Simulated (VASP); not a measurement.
A run of VASP 6.6.1:

File INCAR:

```
SYSTEM = GeSe
PREC = Accurate
ENCUT = 500
EDIFF = 1E-6
ISMEAR = -1
SIGMA = 0.05
LREAL = .FALSE.
LASPH = .TRUE.
NELM = 120
ALGO = Normal
ISIF = 2
LWAVE = .FALSE.
LCHARG = .FALSE.
GGA = PE
IVDW = 12
NBANDS = 50
GGA_COMPAT = .FALSE.
```

The input KPOINTS:

```
Automatic mesh
0
G
  3 7 6
  0 0 0
```

Contents of POSCAR:

```
GeSe
1.0
   10.9628360568      0.0000000000      0.0000000000
    0.0000000000      3.8792955953      0.0000000000
    0.0000000000      0.0000000000      4.4268182951
Se Ge
4 4
Direct
    0.1456875438      0.2500000000      0.5006947601
    0.6456875438      0.2500000000      0.9993052399
    0.3543124562      0.7500000000      0.0006947601
    0.8543124562      0.7500000000      0.4993052399
    0.8769234208      0.2500000000      0.1115174717
    0.3769234208      0.2500000000      0.3884825283
    0.6230765792      0.7500000000      0.6115174717
    0.1230765792      0.7500000000      0.8884825283
```

Potentials or basis: VASP PAW PBE potentials, release 64 (Se, Ge_d).

Launch:

```console
$ cat potpaw_PBE.64/Se/POTCAR potpaw_PBE.64/Ge_d/POTCAR > POTCAR
$ mpirun -np 1 vasp_std > vasp.out
```

Hardware: 1 thread of Oxide Virtual Turin-like Processor, with other jobs on the host.

Q: Estimate the wall time of this run.

A: Run time: 4.1 min on 1 thread of Oxide Virtual Turin-like Processor, on a shared host, peak memory 0.35 GiB. Counts: scf iterations 13, k points 32.
